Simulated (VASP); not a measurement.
# Sn4S8F (a cell with a defect) in VASP: further runs, part 2 of 2

VASP 6.6.1.

## 3. Single point, PBE+D3(BJ), collinear spin, zero start

Input file INCAR:

```
PREC = Accurate ; ENCUT = 520
EDIFF = 1E-7 ; ISMEAR = 0
SIGMA = 0.05 ; LREAL = False
LASPH = True ; NELM = 150
ALGO = Normal ; ISIF = 2
LWAVE = False ; LCHARG = True
ISPIN = 2 ; MAGMOM = 0 0 0 0 0 0 0 0 0 0 0 0 0
LORBIT = 11 ; GGA = PE
IVDW = 12 ; LELF = True
LVHAR = True ; NBANDS = 72
```

Input file KPOINTS:

```
regular mesh
0
Gamma
  2 2 3
```

Input file POSCAR:

```
Sn4S8F
1.0
   -3.6050000000     -6.2440430000      0.0000000000
    5.4075000000     -3.1220220000      0.0000000000
    0.0000000000      0.0000000000      5.4600000000
Sn S F
4 8 1
Direct
    0.7661250328      0.4856504380      0.0387391941
    0.4997565780     -0.0101974177     -0.0049146520
    0.2516020676      0.4830843188     -0.0294571429
   -0.0103722105     -0.0156143909     -0.0874503663
    0.5381575792      0.6398023251      0.7488313187
    0.4905939741      0.3231162786      0.2676130037
    0.2617014657      0.1588079120      0.6953847985
    0.2127748845      0.8330900525      0.2062172161
   -0.0002854214      0.6293934454      0.6917891941
    0.0141459509      0.2987852341      0.2485236264
    0.7345020141      0.1685218235      0.7076501832
    0.7633685712      0.8439997594      0.2568104396
    0.4042215180      0.7746099995      0.4853827839
```

Potentials or basis: VASP PAW PBE potentials, release 64 (Sn_d, S, F).

Launch:

```sh
> cat potpaw_PBE.64/Sn_d/POTCAR potpaw_PBE.64/S/POTCAR potpaw_PBE.64/F/POTCAR > POTCAR
> mpirun -np 1 vasp_std > vasp.out
```

OUTCAR:

```text
PREC = Accurate
   ENCUT = 520
   EDIFF = 1E-7
   ISMEAR = 0
   LREAL = False
   LASPH = True
   NELM = 150
   ISIF = 2
   ISPIN = 2
   LORBIT = 11
   GGA = PE
   IVDW = 12
 IVDW          = 12

 ion  position               nearest neighbor table
   1  0.766  0.486  0.039-  10 2.42   5 2.48  12 2.53   6 2.56   9 2.69  11 2.69   3 3.52   4 3.57
                             4 3.59   2 3.65   2 3.70   3 3.73
   2  0.500  0.990  0.995-  12 2.55   6 2.56   8 2.56  11 2.56   5 2.58   7 2.60   4 3.56   3 3.56
                             3 3.64   1 3.65   1 3.70   4 3.71
   3  0.252  0.483  0.971-   7 2.52   9 2.54   8 2.55  10 2.56   6 2.57   5 2.59   1 3.52   2 3.56
                             2 3.64   4 3.66   4 3.67   1 3.73
   4  0.990  0.984  0.913-  11 2.44   8 2.46   9 2.52   7 2.54  12 2.64  10 2.69   2 3.56   1 3.57
                             1 3.59   3 3.66   3 3.67   2 3.71
   5  0.538  0.640  0.749-  13 1.93   1 2.48   2 2.58   3 2.59
   6  0.491  0.323  0.268-   1 2.56   2 2.56   3 2.57
   7  0.262  0.159  0.695-   3 2.52   4 2.54   2 2.60
   8  0.213  0.833  0.206-  13 2.09   4 2.46   3 2.55   2 2.56
   9  1.000  0.629  0.692-   4 2.52   3 2.54   1 2.69
  10  0.014  0.299  0.249-   1 2.42   3 2.56   4 2.69
  11  0.735  0.169  0.708-   4 2.44   2 2.56   1 2.69
  12  0.763  0.844  0.257-   1 2.53   2 2.55   4 2.64
  13  0.404  0.775  0.485-   5 1.93   8 2.09

  LATTYP: Found a simple orthorhombic cell.
 ALAT       =     5.4600000000
 B/A-ratio  =     1.1435976870
 C/A-ratio  =     1.3205127949

  Lattice vectors:

 A1 = (   0.0000000000,   0.0000000000,  -5.4600000000)
 A2 = (   5.4075000000,  -3.1220220000,   0.0000000000)
 A3 = (  -3.6050000000,  -6.2440430000,   0.0000000000)

Analysis of symmetry for initial positions (statically):
=====================================================================
 Subroutine PRICEL returns:
 Original cell was already a primitive cell.

 Routine SETGRP: Setting up the symmetry group for a
 simple orthorhombic supercell.

 Subroutine GETGRP returns: Found  1 space group operations
 (whereof  1 operations were pure point group operations)
 out of a pool of  8 trial point group operations.

The static configuration has the point symmetry C_1 .

Analysis of symmetry for dynamics (positions and initial velocities):
=====================================================================
 Subroutine PRICEL returns:
 Original cell was already a primitive cell.

 Routine SETGRP: Setting up the symmetry group for a
 simple orthorhombic supercell.

 Subroutine GETGRP returns: Found  1 space group operations
 (whereof  1 operations were pure point group operations)
 out of a pool of  8 trial point group operations.

The dynamic configuration has the point symmetry C_1 .

Analysis of structural, dynamic, and magnetic symmetry:
=====================================================================
 Subroutine PRICEL returns:
 Original cell was already a primitive cell.

 Routine SETGRP: Setting up the symmetry group for a
 simple orthorhombic supercell.

 Subroutine GETGRP returns: Found  1 space group operations
 (whereof  1 operations were pure point group operations)
 out of a pool of  8 trial point group operations.

The overall configuration has the point symmetry C_1 .

 Subroutine INISYM returns: Found  1 space group operations
 (whereof  1 operations are pure point group operations),
 and found     1 'primitive' translations

[... 131 lines left out ...]
 Gauss-broadening in eV      SIGMA  =   0.05
  energy-cutoff  :      520.00
  volume of cell :      245.81
 maximum number of plane-waves:      6653
 NGX is ok and might be reduce to    54
   NGX = 27   NGY = 23   NGZ = 21

 number of electron     111.0000032 magnetization      -0.0015606

 number of electron     111.0000032 magnetization       0.0002173

 Free energy of the ion-electron system (eV)
  ---------------------------------------------------
  ext. energy  EPLUGINS =         0.00000000
  ---------------------------------------------------
  free energy    TOTEN  =       -53.02821433 eV

  energy without entropy =      -53.01716222  energy(sigma->0) =      -53.02268827

 E-fermi :   7.1325     XC(G=0): -10.4099

 val. band max:        7.1253265657   @ k =   0.5000  -0.0000   0.3333
 cond. band min:       7.1471354333   @ k =   0.5000   0.5000   0.3333
 fundamental gap:      0.0218088676
 Fermi energy:         7.1325320429

 spin component 1

 k-point     1 :       0.0000    0.0000    0.0000
  band No.  band energies     occupation
      1     -16.5668      1.00000
      2     -14.8968      1.00000
      3     -14.8702      1.00000
      4     -14.8476      1.00000
      5     -14.8314      1.00000
      6     -14.7935      1.00000
[... 549 lines left out ...]
     66      12.0846      0.00000
     67      12.2947      0.00000
 Fermi energy:         7.1325320429

 spin component 2

 k-point     1 :       0.0000    0.0000    0.0000
  band No.  band energies     occupation
      1     -16.5668      1.00000
      2     -14.8968      1.00000
      3     -14.8702      1.00000
      4     -14.8476      1.00000
      5     -14.8314      1.00000
      6     -14.7935      1.00000
[... 549 lines left out ...]
     66      12.0846      0.00000
     67      12.2947      0.00000
 [bands above 67 left out]

------------------------ aborting loop because EDIFF is reached ----------------------------------------

 Edisp (eV)   -4.55386

 E8    (eV) :    -1.8471

  FORCE on cell =-STRESS in cart. coord.  units (eV):
  Direction    XX          YY          ZZ          XY          YZ          ZX
  --------------------------------------------------------------------------------------
  -------------------------------------------------------------------------------------
  Total      11.92872    10.63521    11.89299     2.10197    -2.04501    -3.71218
  in kB      77.75181    69.32071    77.51896    13.70072   -13.32947   -24.19609
  external pressure =       74.86 kB  Pullay stress =        0.00 kB

 VOLUME and BASIS-vectors are now :
 -----------------------------------------------------------------------------
  energy-cutoff  :      520.00
  volume of cell :      245.81
      direct lattice vectors                 reciprocal lattice vectors
    -3.605000000 -6.244043000  0.000000000    -0.069348136 -0.120114479  0.000000000
     5.407500000 -3.122022000  0.000000000     0.138696250 -0.080076319  0.000000000
     0.000000000  0.000000000  5.460000000     0.000000000  0.000000000  0.183150183

 POSITION                                       TOTAL-FORCE (eV/Angst)
 -----------------------------------------------------------------------------------
     -0.13573     -6.29993      0.21152        -0.009176     -0.021407      0.008705
      3.55074     -6.21069      5.43317        -0.001053     -0.012197      0.001223
      1.70525     -3.07921      5.29916         0.015080     -0.004825     -0.015387
      1.75546     -9.25255      4.98252         0.032928     -0.004088     -0.035202
      1.51967     -5.35776      4.08862        -0.009713     -0.032149      0.007907
     -0.02134     -4.07207      1.46117        -0.003297     -0.004986     -0.023784
     -0.08468     -2.12988      3.79680        -0.008903      0.000892      0.007991
      3.73788     -3.92950      1.12595        -0.018663     -0.022675     -0.006494
     -0.20053     -8.20724      3.77717         0.012436     -0.000292      0.021141
      1.56469     -1.02114      1.35694         0.021757     -0.019779     -0.013429
     -1.73660     -5.11239      3.86377        -0.001029     -0.028675      0.007584
      1.81198     -7.40149      1.40219         0.019548      0.028214      0.007666
      2.73148     -4.94233      2.65019        -0.049916      0.121967      0.032079
 -----------------------------------------------------------------------------------
    total drift:                               -0.000266      0.000017     -0.000424

  FREE ENERGIE OF THE ION-ELECTRON SYSTEM (eV)
  ---------------------------------------------------
  free  energy   TOTEN  =       -57.5820770075 eV

  energy  without entropy=      -57.5710248982  energy(sigma->0) =      -57.57655095

 total charge

# of ion       s       p       d       tot
------------------------------------------
    1        1.079   1.087  10.141  12.307
    2        1.041   1.046  10.146  12.234
    3        1.030   1.071  10.157  12.258
    4        1.056   1.102  10.154  12.312
    5        1.387   2.262   0.000   3.649
    6        1.373   2.333   0.000   3.707
    7        1.373   2.342   0.000   3.715
    8        1.385   2.303   0.000   3.688
    9        1.371   2.333   0.000   3.704
   10        1.372   2.346   0.000   3.718
   11        1.373   2.338   0.000   3.711
   12        1.371   2.335   0.000   3.707
   13        1.770   4.259   0.000   6.029
--------------------------------------------------
tot         16.983  27.158  40.599  84.740

 magnetization (x)

# of ion       s       p       d       tot
------------------------------------------
    1        0.000   0.000   0.000   0.000
    2        0.000  -0.000   0.000  -0.000
    3        0.000  -0.000   0.000  -0.000
    4        0.000   0.000   0.000   0.000
    5        0.000   0.000   0.000   0.000
    6        0.000   0.000   0.000   0.000
    7        0.000   0.000   0.000   0.000
    8        0.000   0.000   0.000   0.000
    9        0.000   0.000   0.000   0.000
   10        0.000   0.000   0.000   0.000
   11        0.000   0.000   0.000   0.000
   12        0.000   0.000   0.000   0.000
   13       -0.000   0.000   0.000   0.000
--------------------------------------------------
tot          0.000   0.000   0.000   0.000
```

It took 8 min on 1 thread of Intel Xeon Platinum 8259CL at 2.50GHz (Skylake/Cascade Lake), shared host; peak memory 0.5 GiB.

What came out:

```yaml
Free_energy: -57.5821 eV
Pressure: 7.5 GPa
Largest_force: 0.136 eV/Å
Net_moment: 0.00 μB per cell
Valence_electrons_inside_the_program's_atomic_spheres: Sn 12.31, 12.23, 12.26 (each value once); S 3.65, 3.71, 3.69, 3.70, 3.72 (each value once); F 6.03
Dispersion_energy_per_atom: -0.350 eV
```

Forces on the atoms (eV/Å):
```
Sn  -0.009 -0.021  0.009
Sn  -0.001 -0.012  0.001
Sn   0.015 -0.005 -0.015
Sn   0.033 -0.004 -0.035
S   -0.010 -0.032  0.008
S   -0.003 -0.005 -0.024
S   -0.009  0.001  0.008
S   -0.019 -0.023 -0.006
S    0.012  0.000  0.021
S    0.022 -0.020 -0.013
S   -0.001 -0.029  0.008
S    0.020  0.028  0.008
F   -0.050  0.122  0.032
```

Stress tensor (GPa, compression positive):
```
 7.78  1.37 -2.42
 1.37  6.93 -1.33
-2.42 -1.33  7.75
```

Caveat: the k points lie up to 0.50 Å⁻¹ apart; no moment was typed at the start, so none could form; spin-orbit coupling is left out, which moves the levels of the heavy elements.

## 4. Single point, PBE+D3(BJ), collinear spin, zero start

Input file INCAR:

```
SYSTEM = Sn4S8F
  PREC = Accurate
  ENCUT = 520
  EDIFF = 1E-6
  ISMEAR = 0
  SIGMA = 0.05
  LREAL = .False.
  LASPH = .True.
  NELM = 150
  ALGO = Normal
  ISIF = 2
  LWAVE = .False.
  LCHARG = .False.
  ISPIN = 2
  MAGMOM = 0 0 0 0 0 0 0 0 0 0 0 0 0
  LORBIT = 11
  GGA = PE
  IVDW = 12
  NBANDS = 72
```

Input file KPOINTS:

```
Automatic mesh
0
Gamma
  2 2 3
  0 0 0
```

Input file POSCAR:

```
Sn4S8F
1.0
   -3.6050000000     -6.2440430000      0.0000000000
    5.4075000000     -3.1220220000      0.0000000000
    0.0000000000      0.0000000000      5.4600000000
Sn S F
4 8 1
Direct
    0.7648139198      0.4931621231      0.0479465201
    0.5048385229     -0.0060209200     -0.0113194139
    0.2549991852      0.4870696371     -0.0340450549
   -0.0118257726     -0.0075391420     -0.0729108059
    0.5410794593      0.6441032734      0.7550956044
    0.4941507673      0.3170965356      0.2652787546
    0.2641215674      0.1530199261      0.6939053114
    0.2187878966      0.8379876777      0.2143893773
   -0.0091621433      0.6343577389      0.7072175824
    0.0209396922      0.3105332576      0.2552888278
    0.7421838917      0.1783789052      0.7124783883
    0.7551975669      0.8467416049      0.2703296703
    0.3438553503      0.6953241864      0.4670884615
```

Launch:

```sh
> cat potpaw_PBE.64/Sn_d/POTCAR potpaw_PBE.64/S/POTCAR potpaw_PBE.64/F/POTCAR > POTCAR
> mpirun -np 1 vasp_std > vasp.out
```

Run time: 6.6 min. Hardware: 1 thread of Intel Xeon Platinum 8259CL at 2.50GHz (Skylake/Cascade Lake), shared host; peak memory 0.5 GiB.

Results (log left out):

```yaml
Free_energy: -57.5713 eV
Pressure: 7.6 GPa
Largest_force: 0.121 eV/Å
Net_moment: 0.00 μB per cell
Valence_electrons_inside_the_program's_atomic_spheres: Sn 12.31, 12.26, 12.23 (each value once); S 3.70, 3.71, 3.64, 3.72 (each value once); F 6.04
Dispersion_energy_per_atom: -0.350 eV
```

Forces on the atoms (eV/Å):
```
Sn  -0.007  0.004  0.020
Sn   0.001  0.015  0.034
Sn  -0.006  0.008 -0.009
Sn   0.019  0.021 -0.054
S   -0.010 -0.004  0.026
S    0.002  0.008 -0.014
S   -0.002  0.000  0.012
S    0.013  0.044 -0.009
S   -0.020 -0.017 -0.020
S    0.000  0.015 -0.012
S   -0.013  0.014  0.015
S   -0.001  0.008 -0.013
F    0.024 -0.116  0.024
```

Stress tensor (GPa, compression positive):
```
 7.90  1.41 -2.32
 1.41  7.11 -1.40
-2.32 -1.40  7.86
```

Levels at points of the mesh, in eV from the Fermi level:
Spin up:
| k point | band 51 | band 52 | band 53 | band 54 | band 55 | band 56 | band 57 | band 58 | band 59 | band 60 |
| --- | --- | --- | --- | --- | --- | --- | --- | --- | --- | --- |
| (0.00, 0.00, 0.00) | -1.60 | -1.41 | -1.35 | -1.24 | -0.93 | -0.07 | 0.77 | 1.04 | 1.46 | 1.81 |
| (0.50, 0.00, 0.00) | -1.93 | -1.54 | -1.49 | -1.30 | -0.94 | 0.16 | 1.06 | 1.41 | 2.08 | 2.58 |
| (0.00, 0.50, 0.00) | -1.26 | -1.21 | -1.04 | -1.01 | -0.88 | -0.11 | 0.94 | 1.07 | 1.70 | 2.22 |
| (0.50, 0.50, 0.00) | -1.73 | -1.52 | -1.36 | -1.18 | -0.93 | 0.00 | 1.22 | 1.51 | 1.91 | 2.18 |
Spin down:
```csv
k point,band 51,band 52,band 53,band 54,band 55,band 56,band 57,band 58,band 59,band 60
"(0.00, 0.00, 0.00)",-1.60,-1.41,-1.35,-1.24,-0.93,-0.07,0.77,1.04,1.46,1.81
"(0.50, 0.00, 0.00)",-1.93,-1.54,-1.49,-1.30,-0.94,0.16,1.06,1.41,2.08,2.58
"(0.00, 0.50, 0.00)",-1.26,-1.21,-1.04,-1.01,-0.88,-0.11,0.94,1.07,1.70,2.23
"(0.50, 0.50, 0.00)",-1.73,-1.52,-1.36,-1.18,-0.93,0.00,1.22,1.51,1.91,2.18
```

Caveat: the k points lie up to 0.50 Å⁻¹ apart; no moment was typed at the start, so none could form; spin-orbit coupling is left out, which moves the levels of the heavy elements.

## 5. Summary

```csv
cell,gap on the mesh (eV),pressure (GPa),moment (μB),largest force (eV/Å)
"as given, atomic positions A",none,7.9,0.00,0.04
"as given, atomic positions B",none,7.5,0.00,0.14
"as given, atomic positions C",none,7.6,0.00,0.12
```

Alike in all rows: task single point; level PBE+D3(BJ); potentials or basis VASP PAW PBE potentials, release 64 (Sn_d, S, F); spin collinear, zero start; k mesh 2 × 2 × 3; cutoff (eV) 520; smearing gaussian 0.05 eV.

Caveats: all runs use coarse meshes; no moment was typed at the start, so none could form; spin-orbit coupling is left out, which moves the levels of the heavy elements.

Absolute energies hang on the potentials; compare differences alone.

The gap in the log of VASP goes by the Fermi energy; the results here count the filled bands.